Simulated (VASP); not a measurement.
# BeSe2 (P-3m1) in VASP: single point with PBE

Aim: the single point of BeSe2 with PBE.

Program: VASP 6.6.1. These are calculated values, not measurements. Logs are shortened: lines on timing, memory, paths and dates and some standing lists are left out, and cuts for length are marked.

## (1) The cell of the first run

It takes space group P-3m1 (No. 164, trigonal). The conventional cell has a = 3.577 Å, b = 3.577 Å, c = 4.691 Å, α = 90.00°, β = 90.00°, γ = 120.00°. Be (site symmetry -3m) has 6 Se at 2.40 Å within 3.2 Å. Within 3.3 Å of Se (site symmetry 3m) lie 3 Be at 2.40 Å and 6 Se at 3.04 to 3.21 Å.

The cell was built from a structure type or drawn by symmetry, and may not be a known phase.

## (2) Single point, PBE

INCAR

```
SYSTEM = BeSe2
PREC = Accurate ; ENCUT = 600
EDIFF = 1E-6 ; ISMEAR = 0
SIGMA = 0.2 ; LREAL = .FALSE.
LASPH = .TRUE. ; NELM = 120
ALGO = Normal ; ISIF = 2
LWAVE = .FALSE. ; LCHARG = .TRUE.
GGA = PE ; LELF = .TRUE.
LVHAR = .TRUE. ; NBANDS = 14
GGA_COMPAT = .FALSE.
```

KPOINTS

```
Automatic mesh
0
G
  6 6 4
  0 0 0
```

POSCAR

```
BeSe2
1.0
    3.5773904847      0.0000000000      0.0000000000
   -1.7886952423      3.0981110390      0.0000000000
    0.0000000000      0.0000000000      4.6910774898
Be Se
1 2
Direct
    0.0000000000      0.0000000000      0.0000000000
    0.3333333333      0.6666666667      0.2618153321
    0.6666666667      0.3333333333      0.7381846679
```

Potentials or basis: VASP PAW PBE potentials, release 64 (Be, Se).

On the command line:

```sh
$ cat potpaw_PBE.64/Be/POTCAR potpaw_PBE.64/Se/POTCAR > POTCAR
$ mpirun -np 1 vasp_std > vasp.out
```

OUTCAR:

```text
SYSTEM = BeSe2
   PREC = Accurate
   ENCUT = 600
   EDIFF = 1E-6
   ISMEAR = 0
   LREAL = .FALSE.
   LASPH = .TRUE.
   NELM = 120
   ISIF = 2
   GGA = PE

 ion  position               nearest neighbor table
   1  0.000  0.000  0.000-   2 2.40   3 2.40   2 2.40   3 2.40   3 2.40   2 2.40
   2  0.333  0.667  0.262-   1 2.40   1 2.40   1 2.40
   3  0.667  0.333  0.738-   1 2.40   1 2.40   1 2.40

  LATTYP: Found a hexagonal cell.
 ALAT       =     3.5773904847
 C/A-ratio  =     1.3113126761

  Lattice vectors:

 A1 = (   3.5773904847,   0.0000000000,   0.0000000000)
 A2 = (  -1.7886952423,   3.0981110390,   0.0000000000)
 A3 = (   0.0000000000,   0.0000000000,   4.6910774898)

Analysis of symmetry for initial positions (statically):
=====================================================================
 Subroutine PRICEL returns:
 Original cell was already a primitive cell.

 Routine SETGRP: Setting up the symmetry group for a
 hexagonal supercell.

 Subroutine GETGRP returns: Found 12 space group operations
 (whereof 12 operations were pure point group operations)
 out of a pool of 24 trial point group operations.

The static configuration has the point symmetry D_3d.

Analysis of symmetry for dynamics (positions and initial velocities):
=====================================================================
 Subroutine PRICEL returns:
 Original cell was already a primitive cell.

 Routine SETGRP: Setting up the symmetry group for a
 hexagonal supercell.

 Subroutine GETGRP returns: Found 12 space group operations
 (whereof 12 operations were pure point group operations)
 out of a pool of 24 trial point group operations.

The dynamic configuration has the point symmetry D_3d.

 Subroutine INISYM returns: Found 12 space group operations
 (whereof 12 operations are pure point group operations),
 and found     1 'primitive' translations

----------------------------------------------------------------------------------------

                                     Primitive cell

  volume of cell :      51.9919

  direct lattice vectors                    reciprocal lattice vectors
     3.577390485  0.000000000  0.000000000     0.279533365  0.161388664  0.000000000
    -1.788695242  3.098111039  0.000000000     0.000000000  0.322777327  0.000000000
     0.000000000  0.000000000  4.691077490     0.000000000  0.000000000  0.213170642

  length of vectors
     3.577390485  3.577390485  4.691077490     0.322777327  0.322777327  0.213170642

  position of ions in fractional coordinates (direct lattice)
     0.000000000  0.000000000  0.000000000
     0.333333333  0.666666667  0.261815332
     0.666666667  0.333333333  0.738184668

  ion indices of the primitive-cell ions
   primitive index   ion index
                 1           1
                 2           2
                 3           3

----------------------------------------------------------------------------------------

 KPOINTS: Automatic mesh

Automatic generation of k-mesh.
 Grid dimensions read from file:
 generate k-points for:    6    6    4

 Generating k-lattice:

  Cartesian coordinates                     Fractional coordinates (reciprocal lattice)
     0.046588894  0.026898111  0.000000000     0.166666667 -0.000000000  0.000000000
     0.000000000  0.053796221  0.000000000     0.000000000  0.166666667  0.000000000
     0.000000000  0.000000000  0.053292660     0.000000000  0.000000000  0.250000000

  Length of vectors
     0.053796221  0.053796221  0.053292660

  Shift w.r.t. Gamma in fractional coordinates (k-lattice)
     0.000000000  0.000000000  0.000000000

 Subroutine IBZKPT returns following result:
 ===========================================

 Found     24 irreducible k-points:

 Following reciprocal coordinates:
            Coordinates               Weight
  0.000000  0.000000  0.000000      1.000000
  0.166667 -0.000000  0.000000      6.000000
  0.333333 -0.000000  0.000000      6.000000
  0.500000  0.000000  0.000000      3.000000
  0.166667  0.166667  0.000000      6.000000
  0.333333  0.166667  0.000000     12.000000
[... 16 lines left out ...]
  0.333333  0.166667  0.500000     12.000000
  0.333333  0.333333  0.500000      2.000000
   k-points           NKPTS =     24   k-points in BZ     NKDIM =     24   number of bands    NBANDS=     14
   number of dos      NEDOS =    301   number of ions     NIONS =      3
   total plane-waves  NPLWV =  36000
   dimension x,y,z NGX =    30 NGY =   30 NGZ =   40
   dimension x,y,z NGXF=    60 NGYF=   60 NGZF=   80
   ions per type =               1   2
   NGX,Y,Z   is equivalent  to a cutoff of  13.94, 13.94, 14.18 a.u.
   NGXF,Y,Z  is equivalent  to a cutoff of  27.88, 27.88, 28.35 a.u.
 SYSTEM =  BeSe2
   PREC   = accura    normal or accurate (medium, high low for compatibility)
   ISTART =      0    job   : 0-new  1-cont  2-samecut
   ICHARG =      2    charge: 1-file 2-atom 10-const
   ISPIN  =      1    spin polarized calculation?
   LNONCOLLINEAR =      F non collinear calculations
   LSORBIT =      F    spin-orbit coupling
   LASPH  =      T    aspherical Exc in radial PAW
   ENCUT  =  600.0 eV  44.10 Ry    6.64 a.u.   7.14  7.14  9.37*2*pi/ulx,y,z
   NELM   =    120;   NELMIN=  2; NELMDL= -5     # of ELM steps
   EDIFF  = 0.1E-05   stopping-criterion for ELM
   LREAL  =      F    real-space projection
   EDIFFG = 0.1E-04   stopping-criterion for IOM
   NSW    =      0    number of steps for IOM
   IBRION =     -1    ionic relax: 0-MD 1-quasi-New 2-CG
   NFREE  =      0    steps in history (QN), initial steepest desc. (CG)
   ISIF   =      2    stress and relaxation
   ISYM   =      2    0-nonsym 1-usesym 2-fastsym
   POTIM  = 0.5000    time-step for ionic-motion
   TEBEG  =    0.0;   TEEND  =   0.0 temperature during run
   PSTRESS=    0.0 pullay stress
   NELECT =      14.0000    total number of electrons
   NUPDOWN=      -1.0000    fix difference up-down
   EMIN   =  10.00;   EMAX   =-10.00  energy-range for DOS
   EFERMI =   0.00;   METHOD = LEGACY
   ISMEAR =     0;   SIGMA  =   0.20  broadening in eV -4-tet -1-fermi 0-gaus
   EFERMI_NEDOS =   21; number of points for ismear=-14 and -15
   IALGO  =     38    algorithm
   IMIX   =      4    mixing-type and parameters
     AMIX     =   0.40;   BMIX     =  1.00
     AMIX_MAG =   1.60;   BMIX_MAG =  1.00
  volume/ion in A,a.u.               =      17.33       116.95
  Fermi-wavevector in a.u.,A,eV,Ry     =   1.057155  1.997734 15.205568  1.117578
  Thomas-Fermi vector in A             =   2.192418
   LORBIT       =      0    0 simple, 1 ext, 2 COOP (PROOUT), +10 PAW based schemes
   GGA     = PE    functional components
   LHFCALC =     F    Hartree Fock is set to
   AEXX    =    0.0000 exact exchange contribution
   IVDW    =     0    specifies the selected vdW correction
   LEPSILON=     F    determine dielectric tensor
   LRPA    =     F    only Hartree local field effects (RPA)
 non-spin polarized calculation
 Gauss-broadening in eV      SIGMA  =   0.20
  energy-cutoff  :      600.00
  volume of cell :       51.99
 maximum number of plane-waves:      1785
 NGX is ok and might be reduce to    30
   NGX = 15   NGY = 15   NGZ = 19

 number of electron      14.0000001 magnetization

 Free energy of the ion-electron system (eV)
  ---------------------------------------------------
  ext. energy  EPLUGINS =         0.00000000
  ---------------------------------------------------
  free energy    TOTEN  =       -10.96766684 eV

  energy without entropy =      -10.93244757  energy(sigma->0) =      -10.95005720

 E-fermi :   4.7202     XC(G=0): -10.1780

 val. band max:        4.6669233711   @ k =   0.5000   0.0000   0.2500
 cond. band min:       4.8296658780   @ k =   0.3333  -0.0000   0.2500
 fundamental gap:      0.1627425068
 Fermi energy:         4.7202220563

 k-point     1 :       0.0000    0.0000    0.0000
  band No.  band energies     occupation
      1     -10.3375      2.00000
      2      -6.8867      2.00000
      3      -1.0318      2.00000
      4       3.7630      2.00000
      5       3.7630      2.00000
      6       4.5594      1.74457
      7       4.5594      1.74457
      8       7.0143      0.00000
      9       8.5997      0.00000
     10       9.7555      0.00000
     11      10.8312      0.00000
     12      10.8312      0.00000
     13      15.1779      0.00000
     14      15.5265      0.00000

 k-point     2 :       0.1667   -0.0000    0.0000
  band No.  band energies     occupation
      1     -10.0406      2.00000
      2      -6.8312      2.00000
      3      -0.7047      2.00000
      4       1.7983      2.00000
      5       2.7514      2.00000
      6       3.8008      2.00000
      7       5.2805      0.00007
      8       6.4286      0.00000
      9       9.5690      0.00000
     10      10.3631      0.00000
     11      10.9137      0.00000
     12      11.2652      0.00000
     13      13.1766      0.00000
     14      13.9506      0.00000

 k-point     3 :       0.3333   -0.0000    0.0000
  band No.  band energies     occupation
      1      -9.2365      2.00000
      2      -6.9295      2.00000
      3      -0.1518      2.00000
      4       0.2355      2.00000
      5       1.7970      2.00000
      6       2.1156      2.00000
      7       4.6124      1.55416
      8       5.5122      0.00000
      9       8.5649      0.00000
     10      10.6569      0.00000
     11      10.9267      0.00000
     12      11.7395      0.00000
     13      14.7273      0.00000
     14      14.9289      0.00000
[... 324 lines left out ...]
 k-point    23 :       0.3333    0.1667    0.5000
  band No.  band energies     occupation
      1      -7.9035      2.00000
      2      -7.7949      2.00000
      3      -1.0301      2.00000
      4      -0.8713      2.00000
      5       1.1478      2.00000
      6       1.7428      2.00000
      7       5.3926      0.00000
      8       5.6539      0.00000
      9      10.2516      0.00000
     10      11.5246      0.00000
     11      12.0933      0.00000
     12      12.9540      0.00000
     13      13.5364      0.00000
     14      15.0482      0.00000

 k-point    24 :       0.3333    0.3333    0.5000
  band No.  band energies     occupation
      1      -7.6498      2.00000
      2      -7.6498      2.00000
      3      -0.7535      2.00000
      4      -0.7535      2.00000
      5      -0.1648      2.00000
      6       0.4882      2.00000
      7       6.2163      0.00000
      8       6.2163      0.00000
      9      11.6600      0.00000
     10      11.6600      0.00000
     11      12.1333      0.00000
     12      12.2471      0.00000
     13      14.6664      0.00000
     14      15.5604      0.00000

------------------------ aborting loop because EDIFF is reached ----------------------------------------

  FORCE on cell =-STRESS in cart. coord.  units (eV):
  Direction    XX          YY          ZZ          XY          YZ          ZX
  --------------------------------------------------------------------------------------
  -------------------------------------------------------------------------------------
  Total        0.2088565      0.2088565      0.0129036      0.0000000      0.0000000     -0.0000000
  in kB        6.4360979      6.4360979      0.3976363      0.0000000      0.0000000     -0.0000000
  external PRESSURE =       4.4232774 kB  Pullay stress =       0.0000000 kB

 VOLUME and BASIS-vectors are now :
 -----------------------------------------------------------------------------
  energy-cutoff  :      600.00
  volume of cell :       51.99
      direct lattice vectors                 reciprocal lattice vectors
     3.577390485  0.000000000  0.000000000     0.279533365  0.161388664  0.000000000
    -1.788695242  3.098111039  0.000000000     0.000000000  0.322777327  0.000000000
     0.000000000  0.000000000  4.691077490     0.000000000  0.000000000  0.213170642

 POSITION                                       TOTAL-FORCE (eV/Angst)
 -----------------------------------------------------------------------------------
      0.00000      0.00000      0.00000         0.000000      0.000000      0.000000
     -0.00000      2.06541      1.22820        -0.000000      0.000000     -0.011896
      1.78870      1.03270      3.46288         0.000000      0.000000      0.011896
 -----------------------------------------------------------------------------------
    total drift:                               -0.000000      0.000000      0.000000

  FREE ENERGIE OF THE ION-ELECTRON SYSTEM (eV)
  ---------------------------------------------------
  free  energy   TOTEN  =       -10.9676668355 eV

  energy  without entropy=      -10.9324475675  energy(sigma->0) =      -10.95005720
```

It took 12 s on 1 thread of AMD EPYC 9R45 (Zen 5), shared host; peak memory 0.15 GiB.

Results:

```yaml
Free_energy: -10.9677 eV
Pressure: 0.4 GPa
Largest_force: 0.012 eV/Å
Band_gap_on_the_k_mesh: zero (bands 7 and 8 overlap by 3.65 eV)
```

Forces in eV/Å, atoms in the order of the input:
```
Be   0.000  0.000  0.000
Se   0.000  0.000 -0.012
Se   0.000  0.000  0.012
```

Stress tensor (GPa, compression positive):
```
0.64 0.00 0.00
0.00 0.64 0.00
0.00 0.00 0.04
```
